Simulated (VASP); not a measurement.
# Fe (Fd-3m) in VASP: single point with r2SCAN

Aim: the single point of Fe with r2SCAN.

All numbers are computed with VASP 6.6.1; they aren't measurements. Logs are shortened: lines on timing, memory, paths and dates and some standing lists are left out, and cuts for length are marked.

## 1. The cell of the first run

The structure is cubic, space group Fd-3m (No. 227). Conventional cell: a = 4.747 Å, b = 4.747 Å, c = 4.747 Å, α = 90.00°, β = 90.00°, γ = 90.00°. Fe (site symmetry -43m) has 4 Fe at 2.06 Å within 2.7 Å.

This isn't the form of Fe at room conditions, which is bcc.

## 2. Single point, r2SCAN (13.37 Å³/atom)

POSCAR reads:

```
Fe
1.0
    0.0000000000      2.3734481107      2.3734481107
    2.3734481107      0.0000000000      2.3734481107
    2.3734481107      2.3734481107      0.0000000000
Fe
2
Direct
    0.1250000000      0.1250000000      0.1250000000
    0.8750000000      0.8750000000      0.8750000000
```

INCAR.step1 reads:

```
SYSTEM = Fe
PREC = Accurate
ENCUT = 760
ISMEAR = -1
SIGMA = 0.1
LREAL = .FALSE.
LASPH = .TRUE.
NELM = 120
NBANDS = 23
GGA = PE
ALGO = Normal
EDIFF = 1E-5
LWAVE = .TRUE.
LCHARG = .FALSE.
GGA_COMPAT = .FALSE.
```

INCAR.step2 reads:

```
SYSTEM = Fe
PREC = Accurate
ENCUT = 760
EDIFF = 1E-6
ISMEAR = -1
SIGMA = 0.1
LREAL = .FALSE.
LASPH = .TRUE.
NELM = 120
ALGO = Normal
ISIF = 2
LWAVE = .FALSE.
LCHARG = .TRUE.
METAGGA = R2SCAN
LMIXTAU = .TRUE.
LELF = .TRUE.
LVHAR = .TRUE.
NBANDS = 23
ISTART = 1
GGA_COMPAT = .FALSE.
```

KPOINTS reads:

```
Automatic mesh
0
G
  13 13 13
  0 0 0
```

Potentials or basis: VASP PAW PBE potentials, release 64 (Fe_sv).

On the command line:

```sh
> cat potpaw_PBE.64/Fe_sv/POTCAR > POTCAR
> cp INCAR.step1 INCAR
> mpirun -np 1 vasp_std > vasp.out
> cp INCAR.step2 INCAR
> mpirun -np 1 vasp_std > vasp.out
```

OUTCAR:

```text
SYSTEM = Fe
   PREC = Accurate
   ENCUT = 760
   EDIFF = 1E-6
   ISMEAR = -1
   LREAL = .FALSE.
   LASPH = .TRUE.
   NELM = 120
   ISIF = 2
   METAGGA = R2SCAN
   ISTART = 1

 ion  position               nearest neighbor table
   1  0.125  0.125  0.125-   2 2.06   2 2.06   2 2.06   2 2.06
   2  0.875  0.875  0.875-   1 2.06   1 2.06   1 2.06   1 2.06

  LATTYP: Found a face centered cubic cell.
 ALAT       =     4.7468962214

  Lattice vectors:

 A1 = (   0.0000000000,   2.3734481107,   2.3734481107)
 A2 = (   2.3734481107,   0.0000000000,   2.3734481107)
 A3 = (   2.3734481107,   2.3734481107,   0.0000000000)

Analysis of symmetry for initial positions (statically):
=====================================================================
 Subroutine PRICEL returns:
 Original cell was already a primitive cell.

 Routine SETGRP: Setting up the symmetry group for a
 face centered cubic supercell.

 Subroutine GETGRP returns: Found 48 space group operations
 (whereof 12 operations were pure point group operations)
 out of a pool of 48 trial point group operations.

The static configuration has the point symmetry D_3d.
 The point group associated with its full space group is O_h .

Analysis of symmetry for dynamics (positions and initial velocities):
=====================================================================
 Subroutine PRICEL returns:
 Original cell was already a primitive cell.

 Routine SETGRP: Setting up the symmetry group for a
 face centered cubic supercell.

 Subroutine GETGRP returns: Found 48 space group operations
 (whereof 12 operations were pure point group operations)
 out of a pool of 48 trial point group operations.

The dynamic configuration has the point symmetry D_3d.
 The point group associated with its full space group is O_h .

 Subroutine INISYM returns: Found 48 space group operations
 (whereof 12 operations are pure point group operations),
 and found     1 'primitive' translations

----------------------------------------------------------------------------------------

                                     Primitive cell

  volume of cell :      26.7405

  direct lattice vectors                    reciprocal lattice vectors
     0.000000000  2.373448111  2.373448111    -0.210663969  0.210663969  0.210663969
     2.373448111  0.000000000  2.373448111     0.210663969 -0.210663969  0.210663969
     2.373448111  2.373448111  0.000000000     0.210663969  0.210663969 -0.210663969

  length of vectors
     3.356562508  3.356562508  3.356562508     0.364880698  0.364880698  0.364880698

  position of ions in fractional coordinates (direct lattice)
     0.125000000  0.125000000  0.125000000
     0.875000000  0.875000000  0.875000000

  ion indices of the primitive-cell ions
   primitive index   ion index
                 1           1
                 2           2

----------------------------------------------------------------------------------------

 KPOINTS: Automatic mesh

Automatic generation of k-mesh.
 Grid dimensions read from file:
 generate k-points for:   13   13   13

 Generating k-lattice:

  Cartesian coordinates                     Fractional coordinates (reciprocal lattice)
    -0.016204921  0.016204921  0.016204921     0.076923077  0.000000000  0.000000000
     0.016204921 -0.016204921  0.016204921     0.000000000  0.076923077  0.000000000
     0.016204921  0.016204921 -0.016204921     0.000000000  0.000000000  0.076923077

  Length of vectors
     0.028067746  0.028067746  0.028067746

  Shift w.r.t. Gamma in fractional coordinates (k-lattice)
     0.000000000  0.000000000  0.000000000

 Subroutine IBZKPT returns following result:
 ===========================================

 Found     84 irreducible k-points:

 Following reciprocal coordinates:
            Coordinates               Weight
  0.000000  0.000000  0.000000      1.000000
  0.076923  0.000000  0.000000      8.000000
  0.153846  0.000000  0.000000      8.000000
  0.230769  0.000000  0.000000      8.000000
  0.307692  0.000000  0.000000      8.000000
  0.384615  0.000000  0.000000      8.000000
[... 16 lines left out ...]
  0.384615  0.153846  0.000000     24.000000
  0.461538  0.153846  0.000000     24.000000
 [... further k-points ...]
   k-points           NKPTS =     84   k-points in BZ     NKDIM =     84   number of bands    NBANDS=     23
   number of dos      NEDOS =    301   number of ions     NIONS =      2
   total plane-waves  NPLWV =  27000
   dimension x,y,z NGX =    30 NGY =   30 NGZ =   30
   dimension x,y,z NGXF=    60 NGYF=   60 NGZF=   60
   ions per type =               2
   NGX,Y,Z   is equivalent  to a cutoff of  14.86, 14.86, 14.86 a.u.
   NGXF,Y,Z  is equivalent  to a cutoff of  29.72, 29.72, 29.72 a.u.
 SYSTEM =  Fe
   PREC   = accura    normal or accurate (medium, high low for compatibility)
   ISTART =      1    job   : 0-new  1-cont  2-samecut
   ICHARG =      0    charge: 1-file 2-atom 10-const
   ISPIN  =      1    spin polarized calculation?
   LNONCOLLINEAR =      F non collinear calculations
   LSORBIT =      F    spin-orbit coupling
   LASPH  =      T    aspherical Exc in radial PAW
   ENCUT  =  760.0 eV  55.86 Ry    7.47 a.u.   7.54  7.54  7.54*2*pi/ulx,y,z
   NELM   =    120;   NELMIN=  2; NELMDL=  0     # of ELM steps
   EDIFF  = 0.1E-05   stopping-criterion for ELM
   LREAL  =      F    real-space projection
   EDIFFG = 0.1E-04   stopping-criterion for IOM
   NSW    =      0    number of steps for IOM
   IBRION =     -1    ionic relax: 0-MD 1-quasi-New 2-CG
   NFREE  =      0    steps in history (QN), initial steepest desc. (CG)
   ISIF   =      2    stress and relaxation
   ISYM   =      2    0-nonsym 1-usesym 2-fastsym
   POTIM  = 0.5000    time-step for ionic-motion
   TEBEG  =    0.0;   TEEND  =   0.0 temperature during run
   PSTRESS=    0.0 pullay stress
   NELECT =      32.0000    total number of electrons
   NUPDOWN=      -1.0000    fix difference up-down
   EMIN   =  10.00;   EMAX   =-10.00  energy-range for DOS
   EFERMI =   0.00;   METHOD = LEGACY
   ISMEAR =    -1;   SIGMA  =   0.10  broadening in eV -4-tet -1-fermi 0-gaus
   EFERMI_NEDOS =   21; number of points for ismear=-14 and -15
   IALGO  =     38    algorithm
   IMIX   =      4    mixing-type and parameters
     AMIX     =   0.40;   BMIX     =  1.00
     AMIX_MAG =   1.60;   BMIX_MAG =  1.00
  volume/ion in A,a.u.               =      13.37        90.23
  Fermi-wavevector in a.u.,A,eV,Ry     =   1.738075  3.284485 41.101886  3.020903
  Thomas-Fermi vector in A             =   2.811176
   LORBIT       =      0    0 simple, 1 ext, 2 COOP (PROOUT), +10 PAW based schemes
   METAGGA = R2SCAN    functional components
   LHFCALC =     F    Hartree Fock is set to
   AEXX    =    0.0000 exact exchange contribution
   IVDW    =     0    specifies the selected vdW correction
   LEPSILON=     F    determine dielectric tensor
   LRPA    =     F    only Hartree local field effects (RPA)
 non-spin polarized calculation
  energy-cutoff  :      760.00
  volume of cell :       26.74
 maximum number of plane-waves:      1299
   NGX = 15   NGY = 15   NGZ = 15

 number of electron      31.9999991 magnetization

 Free energy of the ion-electron system (eV)
  ---------------------------------------------------
  ext. energy  EPLUGINS =         0.00000000
  ---------------------------------------------------
  free energy    TOTEN  =       -25.18917304 eV

  energy without entropy =      -25.11627280  energy(sigma->0) =      -25.15272292

 E-fermi :   9.5219     XC(G=0): -13.3384

 val. band max:        9.5123483660   @ k =   0.3846   0.0000   0.0000
 cond. band min:       9.5428770054   @ k =   0.2308   0.2308   0.0000
 fundamental gap:      0.0305286395
 Fermi energy:         9.5219467958

 k-point     1 :       0.0000    0.0000    0.0000
  band No.  band energies     occupation
      1     -81.0124      2.00000
      2     -80.4732      2.00000
      3     -45.9051      2.00000
      4     -45.9051      2.00000
      5     -45.9051      2.00000
      6     -45.1346      2.00000
[... 15 lines left out ...]
     22      25.1029      0.00000
     23      25.4111      0.00000

 k-point     2 :       0.0769    0.0000    0.0000
  band No.  band energies     occupation
      1     -81.0066      2.00000
      2     -80.4791      2.00000
      3     -45.9107      2.00000
      4     -45.9107      2.00000
      5     -45.9046      2.00000
      6     -45.1361      2.00000
[... 15 lines left out ...]
     22      24.2449      0.00000
     23      25.8235      0.00000

 k-point     3 :       0.1538    0.0000    0.0000
  band No.  band energies     occupation
      1     -80.9899      2.00000
      2     -80.4963      2.00000
      3     -45.9258      2.00000
      4     -45.9258      2.00000
      5     -45.9031      2.00000
      6     -45.1399      2.00000
[... 15 lines left out ...]
     22      23.3887      0.00000
     23      25.1025      0.00000

 k-point     4 :       0.2308    0.0000    0.0000
  band No.  band energies     occupation
      1     -80.9641      2.00000
      2     -80.5227      2.00000
      3     -45.9461      2.00000
      4     -45.9461      2.00000
      5     -45.9014      2.00000
      6     -45.1450      2.00000
[... 15 lines left out ...]
     22      22.6656      0.00000
     23      24.3903      0.00000

 k-point     5 :       0.3077    0.0000    0.0000
  band No.  band energies     occupation
      1     -80.9328      2.00000
      2     -80.5547      2.00000
      3     -45.9667      2.00000
      4     -45.9667      2.00000
      5     -45.8999      2.00000
      6     -45.1500      2.00000
[... 15 lines left out ...]
     22      22.0846      0.00000
     23      23.8353      0.00000

 k-point     6 :       0.3846    0.0000    0.0000
  band No.  band energies     occupation
      1     -80.9021      2.00000
      2     -80.5859      2.00000
      3     -45.9831      2.00000
      4     -45.9830      2.00000
      5     -45.8991      2.00000
      6     -45.1537      2.00000
[... 15 lines left out ...]
     22      21.6676      0.00000
     23      23.4688      0.00000

 k-point     7 :       0.4615    0.0000    0.0000
  band No.  band energies     occupation
      1     -80.8817      2.00000
      2     -80.6065      2.00000
      3     -45.9920      2.00000
      4     -45.9920      2.00000
      5     -45.8987      2.00000
      6     -45.1557      2.00000
[... 353 lines left out ...]
     22      23.1822      0.00000
     23      24.0293      0.00000

 k-point    21 :       0.2308    0.1538    0.0000
  band No.  band energies     occupation
      1     -80.9621      2.00000
      2     -80.5248      2.00000
      3     -45.9712      2.00000
      4     -45.9705      2.00000
      5     -45.8427      2.00000
      6     -45.2027      2.00000
[... 15 lines left out ...]
     22      22.7107      0.00000
     23      23.1468      0.00000

 k-point    22 :       0.3077    0.1538    0.0000
  band No.  band energies     occupation
      1     -80.9342      2.00000
      2     -80.5532      2.00000
      3     -45.9961      2.00000
      4     -45.9907      2.00000
      5     -45.8254      2.00000
      6     -45.2216      2.00000
[... 15 lines left out ...]
     22      21.4275      0.00000
     23      22.8027      0.00000

 k-point    23 :       0.3846    0.1538    0.0000
  band No.  band energies     occupation
      1     -80.9023      2.00000
      2     -80.5857      2.00000
      3     -46.0213      2.00000
      4     -46.0060      2.00000
      5     -45.8107      2.00000
      6     -45.2371      2.00000
[... 15 lines left out ...]
     22      20.2471      0.00000
     23      22.6047      0.00000

 k-point    24 :       0.4615    0.1538    0.0000
  band No.  band energies     occupation
      1     -80.8734      2.00000
      2     -80.6150      2.00000
      3     -46.0420      2.00000
      4     -46.0135      2.00000
      5     -45.8011      2.00000
      6     -45.2470      2.00000
[... 15 lines left out ...]
     22      19.3186      0.00000
     23      22.5422      0.00000

 [... further k-points ...]
[... 5 lines left out ...]
  --------------------------------------------------------------------------------------
  -------------------------------------------------------------------------------------
  Total        1.2209088      1.2209088      1.2209088      0.0000000      0.0000000      0.0000000
  in kB       73.1517260     73.1517260     73.1517260      0.0000000      0.0000000      0.0000000
  external PRESSURE =      73.1517260 kB  Pullay stress =       0.0000000 kB

 VOLUME and BASIS-vectors are now :
 -----------------------------------------------------------------------------
  energy-cutoff  :      760.00
  volume of cell :       26.74
      direct lattice vectors                 reciprocal lattice vectors
     0.000000000  2.373448111  2.373448111    -0.210663969  0.210663969  0.210663969
     2.373448111  0.000000000  2.373448111     0.210663969 -0.210663969  0.210663969
     2.373448111  2.373448111  0.000000000     0.210663969  0.210663969 -0.210663969

 POSITION                                       TOTAL-FORCE (eV/Angst)
 -----------------------------------------------------------------------------------
      0.59336      0.59336      0.59336        -0.000000     -0.000000     -0.000000
      4.15353      4.15353      4.15353         0.000000      0.000000      0.000000
 -----------------------------------------------------------------------------------
    total drift:                               -0.000000      0.000000      0.000000

  FREE ENERGIE OF THE ION-ELECTRON SYSTEM (eV)
  ---------------------------------------------------
  free  energy   TOTEN  =       -25.1891730403 eV

  energy  without entropy=      -25.1162727955  energy(sigma->0) =      -25.15272292
```

Run time: 2.8 min. Hardware: 1 thread of Intel Xeon Platinum 8488C (Sapphire Rapids), shared host; peak memory 0.21 GiB.

Results:

```
Free energy            : -25.1892 eV
Pressure               : 7.3 GPa
Band gap on the k mesh : zero (bands 16 and 17 overlap by 0.89 eV)
```

Levels at points of the mesh, in eV from the Fermi level:
| k point | band 14 | band 15 | band 16 | band 17 | band 18 | band 19 |
| --- | --- | --- | --- | --- | --- | --- |
| (0.00, 0.00, 0.00) | -2.85 | -0.43 | -0.43 | -0.43 | 1.45 | 1.45 |

Caveat: the cell stands under pressure; the PAW data sets were made with another functional, which shifts forces and pressure a little; the run has no spin polarisation.

The gap in the log of VASP goes by the Fermi energy; the results here count the filled bands.